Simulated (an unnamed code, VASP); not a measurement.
**Two plane-wave programs on Pd**

The input INCAR:

```
SYSTEM = Pd
ALGO = Normal
EDIFF = 1E-7
ENCUT = 520
GGA = CA
ISIF = 2
ISMEAR = 1
ISPIN = 2
LASPH = .TRUE.
LCHARG = .FALSE.
LMAXMIX = 4
LORBIT = 11
LREAL = .FALSE.
LWAVE = .FALSE.
MAGMOM = 0.5
NBANDS = 15
NELM = 150
PREC = Accurate
SIGMA = 0.03
```

The input KPOINTS:

```
k-points
0
G
  14 14 14
  0 0 0
```

File POSCAR:

```
Pd
1.0
    0.0000000000      1.9202771092      1.9202771092
    1.9202771092      0.0000000000      1.9202771092
    1.9202771092      1.9202771092      0.0000000000
Pd
1
Direct
    0.0000000000      0.0000000000      0.0000000000
```

Input for the unnamed code:

```yaml
crystal:
  lattice:
    - [0.0, 1.9202771092, 1.9202771092]
    - [1.9202771092, 0.0, 1.9202771092]
    - [1.9202771092, 1.9202771092, 0.0]
  atoms:
    - { symbol: Pd, position: [0.0, 0.0, 0.0], spin: 0.5 }
hamiltonian:
  xc: lda
  pseudopotentials:
    kind: paw
    paw:
      Pd: "pseudopotentials/Pd.paw"
basis:
  ecutwfc: 420
  fft_grid_basis: typed
kpoints:
  mp_grid: { grid: [14, 14, 14], shift: [0, 0, 0] }
magnetization:
  spin_polarized: true
scf:
  occupations: { method: methfessel_paxton, width: 0.03 }
  lower_state_search: "off"
output:
  stress: true
```

Alike in both runs: task single point; functional LDA; k mesh 14 × 14 × 14; occupations methfessel-paxton of order 1, width 0.03 eV; collinear spin.

|  | VASP | unnamed code |
| --- | --- | --- |
| version | VASP 6.6.1 | unnamed code |
| potentials or method | VASP PAW LDA potentials, release 64 (Pd), cutoff 520 eV | plane waves (420 eV) with PAW, scalar-relativistic |
| valence electrons in the cell | 10 | 18 |

The unnamed code gave:

- pressure (GPa): 0.1
- net moment per atom (μB): 0.32
- size of the moment on the site where the two differ most (μB): 0.32

Task: Which values does VASP return?

Result: Pressure (GPa): 0.4; net moment per atom (μB): 0.32; size of the moment on the site where the two differ most (μB): 0.32.

LDA's correlation is that of Perdew and Zunger in VASP and of Perdew and Wang (1992) in the unnamed code. Site moments also hang on the region over which each program counts them. VASP's potentials hold 10 valence electrons a cell and the unnamed code's 18, so a difference there can come from the potentials and not from the codes. The unnamed code's warnings: stability check not made.

How long it took:

|  | unnamed code | VASP |
| --- | --- | --- |
| wall time | 2.1 s | not given |
| run on | 2 threads | 1 core |
| processor | Arm Neoverse V1 | Intel Xeon Platinum 8488C (Sapphire Rapids) |
| launch command | `dft run input.yaml --threads 2 --pin off --max-ram 5120MiB --backend cpu --events-out ev --progress --plain --runs-dir out` | `mpirun -np 1 vasp_std > vasp.out` |

Each time is that of a single run on a shared host, so it is rough. A time includes anything else that the run computed. The unnamed code was a development build.
